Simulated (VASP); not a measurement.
# Ti3Al (P-6m2) in VASP: single point with PBEsol

Aim: the single point of Ti3Al with PBEsol.

Everything below comes from runs of VASP 6.6.1. Logs are shortened: lines on timing, memory, paths and dates and some standing lists are left out, and cuts for length are marked.

### 1 The cell of the first run

Symmetry: P-6m2, No. 187, hexagonal system. Conventional cell: a = 2.895 Å, b = 2.895 Å, c = 9.138 Å, α = 90.00°, β = 90.00°, γ = 120.00°. Within 3.7 Å of Ti (site symmetry -6m2) lie 12 Ti at 2.82 to 2.90 Å. Ti (site symmetry 3m) has 9 Ti at 2.82 to 2.90 Å and 3 Al at 2.84 Å within 3.7 Å. Within 3.7 Å of Al (site symmetry -6m2) lie 6 Ti at 2.84 Å and 6 Al at 2.90 Å.

### 2 Single point, PBEsol

The input, INCAR:

```
  PREC = Accurate
  ENCUT = 500
  EDIFF = 1E-6
  ISMEAR = 0
  SIGMA = 0.1
  LREAL = F
  LASPH = T
  NELM = 120
  ALGO = Normal
  ISIF = 2
  LWAVE = F
  LCHARG = T
  GGA = PS
  LELF = T
  LVHAR = T
  NBANDS = 28
  GGA_COMPAT = F
```

The input, KPOINTS:

```
regular mesh
0
Gamma
  6 6 2
```

The input, POSCAR:

```
Ti3Al
1.0
    2.8953889950      0.0000000000      0.0000000000
   -1.4476944975      2.5074804235      0.0000000000
    0.0000000000      0.0000000000      9.1383221234
Ti Al
3 1
Direct
    0.6666666667      0.3333333333      0.0000000000
    0.3333333333      0.6666666667      0.7511775951
    0.3333333333      0.6666666667      0.2488224049
    0.6666666667      0.3333333333      0.5000000000
```

Potentials or basis: VASP PAW PBE potentials, release 64 (Ti_sv, Al).

Run with:

```console
> cat potpaw_PBE.64/Ti_sv/POTCAR potpaw_PBE.64/Al/POTCAR > POTCAR
> mpirun -np 1 vasp_std > vasp.out
```

OUTCAR:

```text
PREC = Accurate
   ENCUT = 500
   EDIFF = 1E-6
   ISMEAR = 0
   LREAL = F
   LASPH = T
   NELM = 120
   ISIF = 2
   GGA = PS

 ion  position               nearest neighbor table
   1  0.667  0.333  0.000-   2 2.82   3 2.82   2 2.82   3 2.82   2 2.82   3 2.82
   2  0.333  0.667  0.751-   1 2.82   1 2.82   1 2.82   4 2.84   4 2.84   4 2.84
   3  0.333  0.667  0.249-   1 2.82   1 2.82   1 2.82   4 2.84   4 2.84   4 2.84
   4  0.667  0.333  0.500-   2 2.84   3 2.84   2 2.84   3 2.84   2 2.84   3 2.84

  LATTYP: Found a hexagonal cell.
 ALAT       =     2.8953889950
 C/A-ratio  =     3.1561638658

  Lattice vectors:

 A1 = (   2.8953889950,   0.0000000000,   0.0000000000)
 A2 = (  -1.4476944975,   2.5074804235,   0.0000000000)
 A3 = (   0.0000000000,   0.0000000000,   9.1383221234)

Analysis of symmetry for initial positions (statically):
=====================================================================
 Subroutine PRICEL returns:
 Original cell was already a primitive cell.

 Routine SETGRP: Setting up the symmetry group for a
 hexagonal supercell.

 Subroutine GETGRP returns: Found 12 space group operations
 (whereof 12 operations were pure point group operations)
 out of a pool of 24 trial point group operations.

The static configuration has the point symmetry D_3h.

Analysis of symmetry for dynamics (positions and initial velocities):
=====================================================================
 Subroutine PRICEL returns:
 Original cell was already a primitive cell.

 Routine SETGRP: Setting up the symmetry group for a
 hexagonal supercell.

 Subroutine GETGRP returns: Found 12 space group operations
 (whereof 12 operations were pure point group operations)
 out of a pool of 24 trial point group operations.

The dynamic configuration has the point symmetry D_3h.

 Subroutine INISYM returns: Found 12 space group operations
 (whereof 12 operations are pure point group operations),
 and found     1 'primitive' translations

----------------------------------------------------------------------------------------

                                     Primitive cell

  volume of cell :      66.3454

  direct lattice vectors                    reciprocal lattice vectors
     2.895388995  0.000000000  0.000000000     0.345376736  0.199403351  0.000000000
    -1.447694497  2.507480424  0.000000000     0.000000000  0.398806703  0.000000000
     0.000000000  0.000000000  9.138322123     0.000000000  0.000000000  0.109429279

  length of vectors
     2.895388995  2.895388995  9.138322123     0.398806703  0.398806703  0.109429279

  position of ions in fractional coordinates (direct lattice)
     0.666666667  0.333333333  0.000000000
     0.333333333  0.666666667  0.751177595
     0.333333333  0.666666667  0.248822405
     0.666666667  0.333333333  0.500000000

  ion indices of the primitive-cell ions
   primitive index   ion index
                 1           1
                 2           2
                 3           3
                 4           4

----------------------------------------------------------------------------------------

 KPOINTS: regular mesh

Automatic generation of k-mesh.
 Grid dimensions read from file:
 generate k-points for:    6    6    2

 Generating k-lattice:

  Cartesian coordinates                     Fractional coordinates (reciprocal lattice)
     0.057562789  0.033233892  0.000000000     0.166666667  0.000000000  0.000000000
     0.000000000  0.066467784  0.000000000     0.000000000  0.166666667  0.000000000
     0.000000000  0.000000000  0.054714639     0.000000000  0.000000000  0.500000000

  Length of vectors
     0.066467784  0.066467784  0.054714639

  Shift w.r.t. Gamma in fractional coordinates (k-lattice)
     0.000000000  0.000000000  0.000000000

 Subroutine IBZKPT returns following result:
 ===========================================

 Found     14 irreducible k-points:

 Following reciprocal coordinates:
            Coordinates               Weight
  0.000000  0.000000  0.000000      1.000000
  0.166667 -0.000000  0.000000      6.000000
  0.333333 -0.000000  0.000000      6.000000
  0.500000 -0.000000  0.000000      3.000000
  0.166667  0.166667  0.000000      6.000000
  0.333333  0.166667  0.000000     12.000000
  0.333333  0.333333  0.000000      2.000000
  0.000000  0.000000  0.500000      1.000000
  0.166667 -0.000000  0.500000      6.000000
  0.333333 -0.000000  0.500000      6.000000
  0.500000 -0.000000  0.500000      3.000000
  0.166667  0.166667  0.500000      6.000000
  0.333333  0.166667  0.500000     12.000000
  0.333333  0.333333  0.500000      2.000000
   k-points           NKPTS =     14   k-points in BZ     NKDIM =     14   number of bands    NBANDS=     28
   number of dos      NEDOS =    301   number of ions     NIONS =      4
   total plane-waves  NPLWV =  40320
   dimension x,y,z NGX =    24 NGY =   24 NGZ =   70
   dimension x,y,z NGXF=    48 NGYF=   48 NGZF=  140
   ions per type =               3   1
   NGX,Y,Z   is equivalent  to a cutoff of  13.78, 13.78, 12.73 a.u.
   NGXF,Y,Z  is equivalent  to a cutoff of  27.56, 27.56, 25.47 a.u.
 SYSTEM =  unknown system
   PREC   = accura    normal or accurate (medium, high low for compatibility)
   ISTART =      0    job   : 0-new  1-cont  2-samecut
   ICHARG =      2    charge: 1-file 2-atom 10-const
   ISPIN  =      1    spin polarized calculation?
   LNONCOLLINEAR =      F non collinear calculations
   LSORBIT =      F    spin-orbit coupling
   LASPH  =      T    aspherical Exc in radial PAW
   ENCUT  =  500.0 eV  36.75 Ry    6.06 a.u.   5.28  5.28 16.66*2*pi/ulx,y,z
   NELM   =    120;   NELMIN=  2; NELMDL= -5     # of ELM steps
   EDIFF  = 0.1E-05   stopping-criterion for ELM
   LREAL  =      F    real-space projection
   EDIFFG = 0.1E-04   stopping-criterion for IOM
   NSW    =      0    number of steps for IOM
   IBRION =     -1    ionic relax: 0-MD 1-quasi-New 2-CG
   NFREE  =      0    steps in history (QN), initial steepest desc. (CG)
   ISIF   =      2    stress and relaxation
   ISYM   =      2    0-nonsym 1-usesym 2-fastsym
   POTIM  = 0.5000    time-step for ionic-motion
   TEBEG  =    0.0;   TEEND  =   0.0 temperature during run
   PSTRESS=    0.0 pullay stress
   NELECT =      39.0000    total number of electrons
   NUPDOWN=      -1.0000    fix difference up-down
   EMIN   =  10.00;   EMAX   =-10.00  energy-range for DOS
   EFERMI =   0.00;   METHOD = LEGACY
   ISMEAR =     0;   SIGMA  =   0.10  broadening in eV -4-tet -1-fermi 0-gaus
   EFERMI_NEDOS =   21; number of points for ismear=-14 and -15
   IALGO  =     38    algorithm
   IMIX   =      4    mixing-type and parameters
     AMIX     =   0.40;   BMIX     =  1.00
     AMIX_MAG =   1.60;   BMIX_MAG =  1.00
  volume/ion in A,a.u.               =      16.59       111.93
  Fermi-wavevector in a.u.,A,eV,Ry     =   1.371385  2.591542 25.588433  1.880697
  Thomas-Fermi vector in A             =   2.497087
   LORBIT       =      0    0 simple, 1 ext, 2 COOP (PROOUT), +10 PAW based schemes
   GGA     = PS    functional components
   LHFCALC =     F    Hartree Fock is set to
   AEXX    =    0.0000 exact exchange contribution
   IVDW    =     0    specifies the selected vdW correction
   LEPSILON=     F    determine dielectric tensor
   LRPA    =     F    only Hartree local field effects (RPA)
 non-spin polarized calculation
 Gauss-broadening in eV      SIGMA  =   0.10
  energy-cutoff  :      500.00
  volume of cell :       66.35
 maximum number of plane-waves:      1701
 NGX is ok and might be reduce to    24

 number of electron      38.9999993 magnetization

 Free energy of the ion-electron system (eV)
  ---------------------------------------------------
  ext. energy  EPLUGINS =         0.00000000
  ---------------------------------------------------
  free energy    TOTEN  =       -29.64700441 eV

  energy without entropy =      -29.63320790  energy(sigma->0) =      -29.64010615

 E-fermi :   8.2166     XC(G=0): -11.4575

 val. band max:        8.2022003151   @ k =   0.5000  -0.0000   0.5000
 cond. band min:       8.2171935856   @ k =   0.3333   0.3333   0.5000
 fundamental gap:      0.0149932705
 Fermi energy:         8.2165875927

 k-point     1 :       0.0000    0.0000    0.0000
  band No.  band energies     occupation
      1     -48.2675      2.00000
      2     -48.1908      2.00000
      3     -48.1405      2.00000
      4     -24.9120      2.00000
      5     -24.6105      2.00000
      6     -24.3061      2.00000
[... 20 lines left out ...]
     27      10.3545      0.00000
     28      11.0109      0.00000

 k-point     2 :       0.1667   -0.0000    0.0000
  band No.  band energies     occupation
      1     -48.2389      2.00000
      2     -48.1693      2.00000
      3     -48.1262      2.00000
      4     -24.8638      2.00000
      5     -24.6245      2.00000
      6     -24.3986      2.00000
[... 20 lines left out ...]
     27      10.2092      0.00000
     28      10.8639      0.00000

 k-point     3 :       0.3333   -0.0000    0.0000
  band No.  band energies     occupation
      1     -48.1773      2.00000
      2     -48.1259      2.00000
      3     -48.1011      2.00000
      4     -24.7998      2.00000
      5     -24.7729      2.00000
      6     -24.6156      2.00000
[... 20 lines left out ...]
     27      11.1117      0.00000
     28      11.2782      0.00000

 k-point     4 :       0.5000   -0.0000    0.0000
  band No.  band energies     occupation
      1     -48.1416      2.00000
      2     -48.1041      2.00000
      3     -48.0933      2.00000
      4     -24.8895      2.00000
      5     -24.8542      2.00000
      6     -24.7374      2.00000
[... 20 lines left out ...]
     27      11.7014      0.00000
     28      11.8505      0.00000

 k-point     5 :       0.1667    0.1667    0.0000
  band No.  band energies     occupation
      1     -48.1936      2.00000
      2     -48.1368      2.00000
      3     -48.1066      2.00000
      4     -24.7982      2.00000
      5     -24.6991      2.00000
      6     -24.5414      2.00000
[... 20 lines left out ...]
     27      10.8997      0.00000
     28      10.9573      0.00000

 k-point     6 :       0.3333    0.1667    0.0000
  band No.  band energies     occupation
      1     -48.1419      2.00000
      2     -48.1041      2.00000
      3     -48.0931      2.00000
      4     -24.8219      2.00000
      5     -24.7990      2.00000
      6     -24.6851      2.00000
[... 20 lines left out ...]
     27      11.1353      0.00000
     28      11.4857      0.00000

 k-point     7 :       0.3333    0.3333    0.0000
  band No.  band energies     occupation
      1     -48.1198      2.00000
      2     -48.0933      2.00000
      3     -48.0932      2.00000
      4     -24.7594      2.00000
      5     -24.7423      2.00000
      6     -24.7065      2.00000
[... 20 lines left out ...]
     27      10.8878      0.00000
     28      11.3263      0.00000

 k-point     8 :       0.0000    0.0000    0.5000
  band No.  band energies     occupation
      1     -48.2675      2.00000
      2     -48.1909      2.00000
      3     -48.1404      2.00000
      4     -24.9132      2.00000
      5     -24.6078      2.00000
      6     -24.3076      2.00000
[... 20 lines left out ...]
     27      10.3313      0.00000
     28      11.0548      0.00000

 k-point     9 :       0.1667   -0.0000    0.5000
  band No.  band energies     occupation
      1     -48.2389      2.00000
      2     -48.1693      2.00000
      3     -48.1261      2.00000
      4     -24.8648      2.00000
      5     -24.6225      2.00000
      6     -24.3997      2.00000
[... 20 lines left out ...]
     27      10.1674      0.00000
     28      10.9781      0.00000

 k-point    10 :       0.3333   -0.0000    0.5000
  band No.  band energies     occupation
      1     -48.1773      2.00000
      2     -48.1260      2.00000
      3     -48.1011      2.00000
      4     -24.8000      2.00000
      5     -24.7724      2.00000
      6     -24.6154      2.00000
[... 20 lines left out ...]
     27      11.1208      0.00000
     28      11.3599      0.00000

 k-point    11 :       0.5000   -0.0000    0.5000
  band No.  band energies     occupation
      1     -48.1416      2.00000
      2     -48.1041      2.00000
      3     -48.0933      2.00000
      4     -24.8892      2.00000
      5     -24.8544      2.00000
      6     -24.7371      2.00000
[... 20 lines left out ...]
     27      11.8517      0.00000
     28      12.0383      0.00000

 k-point    12 :       0.1667    0.1667    0.5000
  band No.  band energies     occupation
      1     -48.1936      2.00000
      2     -48.1369      2.00000
      3     -48.1066      2.00000
      4     -24.7987      2.00000
      5     -24.6982      2.00000
      6     -24.5412      2.00000
[... 20 lines left out ...]
     27      10.9052      0.00000
     28      11.3300      0.00000

 k-point    13 :       0.3333    0.1667    0.5000
  band No.  band energies     occupation
      1     -48.1419      2.00000
      2     -48.1041      2.00000
      3     -48.0930      2.00000
      4     -24.8216      2.00000
      5     -24.7992      2.00000
      6     -24.6848      2.00000
[... 20 lines left out ...]
     27      11.4997      0.00000
     28      11.7361      0.00000

 k-point    14 :       0.3333    0.3333    0.5000
  band No.  band energies     occupation
      1     -48.1198      2.00000
      2     -48.0933      2.00000
      3     -48.0932      2.00000
      4     -24.7590      2.00000
      5     -24.7425      2.00000
      6     -24.7065      2.00000
[... 20 lines left out ...]
     27      11.6033      0.00000
     28      11.7255      0.00000

------------------------ aborting loop because EDIFF is reached ----------------------------------------

  FORCE on cell =-STRESS in cart. coord.  units (eV):
  Direction    XX          YY          ZZ          XY          YZ          ZX
  --------------------------------------------------------------------------------------
  -------------------------------------------------------------------------------------
  Total       -0.1354473     -0.1354473      0.2242217      0.0000000      0.0000000     -0.0000000
  in kB       -3.2709203     -3.2709203      5.4147365      0.0000000      0.0000000     -0.0000000
  external PRESSURE =      -0.3757014 kB  Pullay stress =       0.0000000 kB

 VOLUME and BASIS-vectors are now :
 -----------------------------------------------------------------------------
  energy-cutoff  :      500.00
  volume of cell :       66.35
      direct lattice vectors                 reciprocal lattice vectors
     2.895388995  0.000000000  0.000000000     0.345376736  0.199403351  0.000000000
    -1.447694497  2.507480424  0.000000000     0.000000000  0.398806703  0.000000000
     0.000000000  0.000000000  9.138322123     0.000000000  0.000000000  0.109429279

 POSITION                                       TOTAL-FORCE (eV/Angst)
 -----------------------------------------------------------------------------------
      1.44769      0.83583      0.00000        -0.000000      0.000000      0.000000
     -0.00000      1.67165      6.86450         0.000000      0.000000     -0.052550
     -0.00000      1.67165      2.27382         0.000000      0.000000      0.052550
      1.44769      0.83583      4.56916        -0.000000     -0.000000      0.000000
 -----------------------------------------------------------------------------------
    total drift:                                0.000000     -0.000000      0.000000

  FREE ENERGIE OF THE ION-ELECTRON SYSTEM (eV)
  ---------------------------------------------------
  free  energy   TOTEN  =       -29.6470044099 eV

  energy  without entropy=      -29.6332078956  energy(sigma->0) =      -29.64010615
```

Run time: 34 s. Hardware: 1 thread of Intel Xeon 8481C, shared host; peak memory 0.19 GiB.

Results:

| Quantity | Value |
| --- | --- |
| Free energy | -29.6470 eV |
| Pressure | 0.0 GPa |
| Largest force | 0.053 eV/Å |
| Band gap on the k mesh | zero (an odd number of electrons rules out a gap without spin polarisation) |

Forces in eV/Å, atoms in the order of the input:
```
Ti   0.000  0.000  0.000
Ti   0.000  0.000 -0.053
Ti   0.000  0.000  0.053
Al   0.000  0.000  0.000
```

Stress tensor (GPa, compression positive):
```
-0.33  0.00  0.00
 0.00 -0.33  0.00
 0.00  0.00  0.54
```

Caveat: the k points lie up to 0.42 Å⁻¹ apart, too coarse for converged energies and pressures of a metal; the PAW data sets were made with another functional, which shifts forces and pressure a little.
